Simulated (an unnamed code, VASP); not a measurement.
## Two plane-wave programs on Ga3As

```
CELL_PARAMETERS angstrom
2.26810 1.30949 4.46785
-2.26810 1.30949 4.46785
0.00000 -2.61898 4.46785
ATOMIC_POSITIONS crystal
Ga 0.24262 0.24262 0.24262
Ga 0.75738 0.75738 0.75738
Ga 0.50000 0.50000 0.50000
As 0.00000 0.00000 0.00000
```

Alike in both runs: functional PBE; k mesh 6 × 6 × 6; occupations gaussian, width 0.1 eV; no spin polarisation.

The unnamed code relaxed the structure, and its values are those at the end. VASP's run is a single point on that final structure, the one shown.

|  | VASP | unnamed code |
| --- | --- | --- |
| version | VASP 6.6.1 | unnamed code |
| potentials or method | VASP PAW PBE potentials, release 64 (Ga_d, As) | scalar-relativistic, plane waves, PAW |
| plane-wave cutoff (eV) | 520 | 420 |
| valence electrons in the cell | 44 | 54 |

The unnamed code gave:

| Quantity | Value |
| --- | --- |
| gap on the k mesh at the Fermi level (eV) | none |
| pressure (GPa) | 0.0 |
| rms of the force components (eV/Å) | 0.003 |

Q: Which values does VASP return?

A: gap on the k mesh at the Fermi level (eV): none; pressure (GPa): 0.1; rms of the force components (eV/Å): 0.004.

A gap of «none» marks a metal or a gap that the smearing closes. VASP's potentials hold 44 valence electrons a cell and the unnamed code's 54, so a difference there can come from the potentials and not from the codes.

Time and hardware:

- unnamed code: 51 s of wall time on 1 thread of an Intel Xeon Platinum 8259CL (Skylake/Cascade Lake), started by `dft run input.yaml --threads 1 --pin off --max-ram 2560MiB --backend cpu --events-out ev --progress --plain --runs-dir out`.

Each run was timed once on a host shared with other jobs, which can slow it. The unnamed code's time covers its whole relaxation, of 7 steps. The unnamed code was a development build. These times show the scale of the cost.
